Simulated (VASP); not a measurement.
# Ni2H (P-3m1) in VASP: vibrations by perturbation theory with LDA

Aim: the vibrations by perturbation theory of Ni2H with LDA.

Program: VASP 6.6.1. These are calculated values, not measurements. Logs are shortened: lines on timing, memory, paths and dates and some standing lists are left out, and cuts for length are marked.

## (1) The cell of the first run

The structure is trigonal, space group P-3m1 (No. 164). Conventional cell: a = 2.491 Å, b = 2.491 Å, c = 4.118 Å, α = 90.00°, β = 90.00°, γ = 120.00°. Ni (site symmetry 3m) has 3 H at 1.79 Å and 12 Ni at 2.45 to 2.58 Å within 2.6 Å. H (site symmetry -3m) has 6 Ni at 1.79 Å and 6 H at 2.49 Å within 2.5 Å.

## (2) Vibrations by perturbation theory, LDA

Contents of INCAR:

```
ALGO     = Normal         # electronic algorithm
EDIFF    = 1E-8           # SCF threshold, eV
ENCUT    = 520            # plane-wave cutoff, eV
GGA      = CA             # functional
IBRION   = 8              # ionic algorithm
ISIF     = 2              # what is computed and relaxed
ISMEAR   = -1             # smearing method
LASPH    = True           # aspherical terms in the spheres
LCHARG   = False          # write CHGCAR
LREAL    = False          # projectors in reciprocal space
LWAVE    = False          # write WAVECAR
NELM     = 80             # most SCF steps
NSW      = 1              # ionic steps
PREC     = Accurate       # precision mode
SIGMA    = 0.15           # smearing width, eV
```

Contents of KPOINTS:

```
k-points
0
Gamma
  18 18 10
```

Contents of POSCAR:

```
Ni2H
1.0
    2.4908983360      0.0000000000      0.0000000000
   -1.2454491680      2.1571812373      0.0000000000
    0.0000000000      0.0000000000      4.1176966994
Ni H
2 1
Direct
    0.3333333333      0.6666666667      0.2595512630
    0.6666666667      0.3333333333      0.7404487370
    0.0000000000      0.0000000000      0.0000000000
```

Potentials or basis: VASP PAW LDA potentials, release 64 (Ni, H).

Run with:

```console
cat potpaw_LDA.64/Ni/POTCAR potpaw_LDA.64/H/POTCAR > POTCAR
mpirun -np 1 vasp_std > vasp.out
```

OUTCAR:

```text
EDIFF = 1E-8
   ENCUT = 520
   GGA = CA
   IBRION = 8
   ISIF = 2
   ISMEAR = -1
   LASPH = True
   LREAL = False
   NELM = 80
   NSW = 1
   PREC = Accurate

 ion  position               nearest neighbor table
   1  0.333  0.667  0.260-   3 1.79   3 1.79   3 1.79   2 2.45   2 2.45   2 2.45   2 2.58   2 2.58
                             2 2.58
   2  0.667  0.333  0.740-   3 1.79   3 1.79   3 1.79   1 2.45   1 2.45   1 2.45   1 2.58   1 2.58
                             1 2.58
   3  0.000  0.000  0.000-   1 1.79   2 1.79   2 1.79   1 1.79   2 1.79   1 1.79

  LATTYP: Found a hexagonal cell.
 ALAT       =     2.4908983360
 C/A-ratio  =     1.6530970533

  Lattice vectors:

 A1 = (   2.4908983360,   0.0000000000,   0.0000000000)
 A2 = (  -1.2454491680,   2.1571812373,   0.0000000000)
 A3 = (   0.0000000000,   0.0000000000,   4.1176966994)

Analysis of symmetry for initial positions (statically):
=====================================================================
 Subroutine PRICEL returns:
 Original cell was already a primitive cell.

 Routine SETGRP: Setting up the symmetry group for a
 hexagonal supercell.

 Subroutine GETGRP returns: Found 12 space group operations
 (whereof 12 operations were pure point group operations)
 out of a pool of 24 trial point group operations.

The static configuration has the point symmetry D_3d.

Analysis of symmetry for dynamics (positions and initial velocities):
=====================================================================
 Subroutine PRICEL returns:
 Original cell was already a primitive cell.

 Routine SETGRP: Setting up the symmetry group for a
 hexagonal supercell.

 Subroutine GETGRP returns: Found 12 space group operations
 (whereof 12 operations were pure point group operations)
 out of a pool of 24 trial point group operations.

The dynamic configuration has the point symmetry D_3d.

 Subroutine INISYM returns: Found 12 space group operations
 (whereof 12 operations are pure point group operations),
 and found     1 'primitive' translations

----------------------------------------------------------------------------------------

                                     Primitive cell

  volume of cell :      22.1257

  direct lattice vectors                    reciprocal lattice vectors
     2.490898336  0.000000000  0.000000000     0.401461587  0.231783956  0.000000000
    -1.245449168  2.157181237  0.000000000     0.000000000  0.463567911  0.000000000
     0.000000000  0.000000000  4.117696699     0.000000000  0.000000000  0.242854215

  length of vectors
     2.490898336  2.490898336  4.117696699     0.463567911  0.463567911  0.242854215

  position of ions in fractional coordinates (direct lattice)
     0.333333333  0.666666667  0.259551263
     0.666666667  0.333333333  0.740448737
     0.000000000  0.000000000  0.000000000

  ion indices of the primitive-cell ions
   primitive index   ion index
                 1           1
                 2           2
                 3           3

----------------------------------------------------------------------------------------

 KPOINTS: k-points

Automatic generation of k-mesh.
 Grid dimensions read from file:
 generate k-points for:   18   18   10

 Generating k-lattice:
[... 107 lines left out ...]
  ---------------------------------------------------
  free energy    TOTEN  =       -17.03620500 eV

  energy without entropy =      -16.80737538  energy(sigma->0) =      -16.92179019

 E-fermi :   9.8193     XC(G=0): -13.9320

 val. band max:        9.8169654596   @ k =   0.0000   0.1111   0.2000
 cond. band min:       9.8317938380   @ k =   0.4444  -0.0000   0.2000
 fundamental gap:      0.0148283783
 Fermi energy:         9.8192955829

 k-point     1 :       0.0000    0.0000    0.0000
  band No.  band energies     occupation
      1      -1.9515      2.00000
      2       4.8041      2.00000
      3       6.7194      2.00000
      4       7.6817      2.00000
      5       7.6817      2.00000
      6       7.7181      2.00000
      7       7.9767      1.99999
      8       7.9767      1.99999
      9       8.4538      1.99978
     10       8.4538      1.99978
     11       9.3631      1.90883
     12       9.3631      1.90883
     13      14.6910      0.00000
     14      25.3984      0.00000
[... 377 lines left out ...]
      1       2.2873      2.00000
      2       5.3432      2.00000
      3       5.8389      2.00000
      4       6.6897      2.00000
      5       7.4097      2.00000
      6       7.5528      2.00000
      7       7.9741      1.99999
      8       9.3441      1.91923
      9       9.5016      1.78525
     10       9.5364      1.73666
     11      10.3758      0.04777
     12      13.2649      0.00000
     13      16.9329      0.00000
     14      17.8140      0.00000

 [... further k-points ...]

------------------------ aborting loop because EDIFF is reached ----------------------------------------

  FORCE on cell =-STRESS in cart. coord.  units (eV):
  Direction    XX          YY          ZZ          XY          YZ          ZX
  --------------------------------------------------------------------------------------
  -------------------------------------------------------------------------------------
  Total        0.0239819      0.0239819      0.0004074     -0.0000000     -0.0000000      0.0000000
  in kB        1.7365919      1.7365919      0.0295039     -0.0000000     -0.0000000      0.0000000
  external PRESSURE =       1.1675626 kB  Pullay stress =       0.0000000 kB

 VOLUME and BASIS-vectors are now :
 -----------------------------------------------------------------------------
  energy-cutoff  :      520.00
  volume of cell :       22.13
      direct lattice vectors                 reciprocal lattice vectors
     2.490898336  0.000000000  0.000000000     0.401461587  0.231783956  0.000000000
    -1.245449168  2.157181237  0.000000000     0.000000000  0.463567911  0.000000000
     0.000000000  0.000000000  4.117696699     0.000000000  0.000000000  0.242854215

 POSITION                                       TOTAL-FORCE (eV/Angst)
 -----------------------------------------------------------------------------------
     -0.00000      1.43812      1.06875         0.000000     -0.000000      0.013799
      1.24545      0.71906      3.04894        -0.000000      0.000000     -0.013799
      0.00000      0.00000      0.00000        -0.000000      0.000000      0.000000
 -----------------------------------------------------------------------------------
    total drift:                                0.000000     -0.000000      0.000000

  FREE ENERGIE OF THE ION-ELECTRON SYSTEM (eV)
  ---------------------------------------------------
  free  energy   TOTEN  =       -17.0362049958 eV

  energy  without entropy=      -16.8073753789  energy(sigma->0) =      -16.92179019

[... ionic steps 2 to 9 ...]

--------------------------------------- Ionic step       10  -------------------------------------------

------------------------ aborting loop because EDIFF is reached ----------------------------------------

[... ionic steps 11 to 11 ...]

--------------------------------------- Ionic step       12  -------------------------------------------

 Free energy of the ion-electron system (eV)
  ---------------------------------------------------
  ---------------------------------------------------
  free energy    TOTEN  =        -0.01594999 eV

  energy without entropy =       -0.01595001

------------------------ aborting loop because EDIFF is reached ----------------------------------------

 INTERNAL STRAIN TENSOR  FOR ION    3  DIRECTION 3   (eV/Angst):
 -----------------------------------------------------------------------------
     0.00193 -0.00000  0.00000
     0.00000  0.00193 -0.00000
     0.00000 -0.00000 -0.01395

 INTERNAL STRAIN TENSOR FOR ION    3 for displacements in x,y,z  (eV/Angst):
          X           Y           Z          XY          YZ          ZX
  --------------------------------------------------------------------------------
  x     0.00000     0.00000     0.00000     0.00000     0.00000     0.00000
  y     0.00000     0.00000     0.00000     0.00000     0.00000     0.00000
  z     0.00000     0.00000     0.00000     0.00000     0.00000     0.00000

 SECOND DERIVATIVES (NOT SYMMETRIZED)
 ------------------------------------
               1X          1Y          1Z          2X          2Y          2Z          3X          3Y          3Z
  1X    -2.747437    0.000000    0.000000    1.580128    0.000000    0.000000    1.167309    0.000000    0.000000
  1Y     0.000000   -2.747437    0.000000   -0.000000    1.580128    0.000000    0.000000    1.167309    0.000000
  1Z     0.000000    0.000000  -10.643932    0.000000   -0.000000    9.434997    0.000000   -0.000000    1.208935
  2X     1.580128    0.000000    0.000000   -2.747437    0.000000    0.000000    1.167309    0.000000    0.000000
  2Y    -0.000000    1.580128    0.000000    0.000000   -2.747437    0.000000    0.000000    1.167309    0.000000
  2Z     0.000000   -0.000000    9.434997    0.000000    0.000000  -10.643932    0.000000   -0.000000    1.208935
  3X     1.168667    0.000000    0.000000    1.168667    0.000000    0.000000   -2.337334    0.000000    0.000000
  3Y     0.000000    1.168667    0.000000    0.000000    1.168667    0.000000    0.000000   -2.337334    0.000000
  3Z     0.000000   -0.000000    1.228094    0.000000   -0.000000    1.228094    0.000000   -0.000000   -2.456187

 Eigenvectors and eigenvalues of the dynamical matrix
 ----------------------------------------------------

   1 f  =   24.603397 THz   154.587702 2PiTHz  820.680984 cm-1   101.751428 meV
             X         Y         Z           dx          dy          dz
     -0.000000  1.438121  1.068753    -0.000000    0.000000   -0.064487
      1.245449  0.719060  3.048943    -0.000000    0.000000   -0.064487
      0.000000  0.000000  0.000000     0.000000   -0.000000    0.995833
[... 43 lines left out ...]
   9 f/i=    0.017566 THz     0.110369 2PiTHz    0.585929 cm-1     0.072646 meV
             X         Y         Z           dx          dy          dz
     -0.000000  1.438121  1.068753    -0.000000    0.000000   -0.704160
      1.245449  0.719060  3.048943    -0.000000    0.000000   -0.704160
      0.000000  0.000000  0.000000    -0.000000    0.000000   -0.091199

--------------------------------------------------------------------------------------------------------

 ELASTIC MODULI CONTR FROM IONIC RELAXATION (kBar)
 Direction    XX          YY          ZZ          XY          YZ          ZX
 --------------------------------------------------------------------------------
 XX         -90.3097     29.2560     24.6297      0.0000    -15.9815      0.0000
 YY          29.2560    -90.3097     24.6297     -0.0000     15.9815     -0.0000
 ZZ          24.6297     24.6297    -19.8717     -0.0000     -0.0000     -0.0000
 XY           0.0000     -0.0000     -0.0000    -59.7828      0.0000     -9.6934
 YZ         -15.9815     15.9815     -0.0000      0.0000     -4.2723      0.0000
 ZX           0.0000     -0.0000     -0.0000     -9.6934      0.0000     -1.5717
 --------------------------------------------------------------------------------
```

Run time: 23 min. Hardware: 1 thread of Intel Xeon 8259CL, shared host; peak memory 1 GiB.

Results:

```
Highest phonon frequency at Γ : 821 cm⁻¹
```

Phonon frequencies in cm⁻¹ (negative: imaginary):
| q point | frequencies |
| --- | --- |
| (0.000, 0.000, 0.000) | -1 0 0 142 142 305 801 801 821 |

Spin polarisation is off, so any magnetic state and its effect on volume and gap are missing.
